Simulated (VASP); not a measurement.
Wanted: the native input for a VASP 6.6.1 run.

```
Task                               : single point
Functional                         : PBE0
Potentials or basis                : VASP PAW PBE potentials, release 64 (Hf_pv, Mo_sv, C)
Cutoff                             : 520 eV
k mesh                             : 5 × 5 × 4
Occupations                        : fermi-dirac, width 0.05 eV
Spin                               : no spin polarisation
Dipole correction                  : no
Grid for exact exchange (PRECFOCK) : Normal
Further INCAR settings             : ALGO = Normal; EDIFF = 1e-06; NBANDS = 24
Share of exact exchange            : 0.25
```

Crystal: HfMoC2.

```
Hf Mo C
1.0
     3.19142    0.00000    0.00000
     0.00000    3.19142    0.00000
     0.00000    0.00000    4.48516
Hf Mo C
1 1 2
Cartesian
  0.0000 0.0000 0.0000
  1.5957 1.5957 2.2426
  1.5957 1.5957 0.0000
  0.0000 0.0000 2.2426
```

These files were run (other wordings do the same):

POSCAR

```
HfMoC2
1.0
    3.1914230000      0.0000000000      0.0000000000
    0.0000000000      3.1914230000      0.0000000000
    0.0000000000      0.0000000000      4.4851640000
Hf Mo C
1 1 2
Direct
    0.0000000000      0.0000000000      0.0000000000
    0.5000000000      0.5000000000      0.5000000000
    0.5000000000      0.5000000000      0.0000000000
    0.0000000000      0.0000000000      0.5000000000
```

INCAR.step1

```
SYSTEM = HfMoC2
ALGO = Normal ; EDIFF = 1E-5
ENCUT = 520 ; GGA = PE
ISIF = 2 ; ISMEAR = -1
LASPH = .TRUE. ; LCHARG = .FALSE.
LREAL = .FALSE. ; LWAVE = .TRUE.
NBANDS = 24 ; NELM = 80
PREC = Accurate ; SIGMA = 0.05
```

INCAR.step2

```
SYSTEM = HfMoC2
AEXX = 0.25 ; ALGO = Normal
EDIFF = 1E-6 ; ENCUT = 520
GGA = PE ; ISIF = 2
ISMEAR = -1 ; ISTART = 1
LASPH = .TRUE. ; LCHARG = .FALSE.
LHFCALC = .TRUE. ; LREAL = .FALSE.
LWAVE = .FALSE. ; NBANDS = 24
NELM = 80 ; PREC = Accurate
PRECFOCK = Normal ; SIGMA = 0.05
```

KPOINTS

```
k-points
0
G
  5 5 4
  0 0 0
```

Potentials or basis: VASP PAW PBE potentials, release 64 (Hf_pv, Mo_sv, C).

Run with:

```console
$ cat potpaw_PBE.64/Hf_pv/POTCAR potpaw_PBE.64/Mo_sv/POTCAR potpaw_PBE.64/C/POTCAR > POTCAR
$ cp INCAR.step1 INCAR
$ mpirun -np 1 vasp_std > vasp.out
$ cp INCAR.step2 INCAR
$ mpirun -np 1 vasp_std > vasp.out
```

It gave:

The pressure is -8.6 GPa. The band gap on the k mesh is zero (bands 16 and 17 overlap by 2.94 eV).

Caveat: the k points lie up to 0.39 Å⁻¹ apart, too coarse for converged energies and pressures of a metal; the PAW data sets were made with another functional, which shifts forces and pressure a little; spin-orbit coupling is left out, which moves the levels of the heavy elements.

Run time: 90 min on 1 thread of Oxide Virtual Turin-like Processor, on a shared host, peak memory 0.16 GiB.
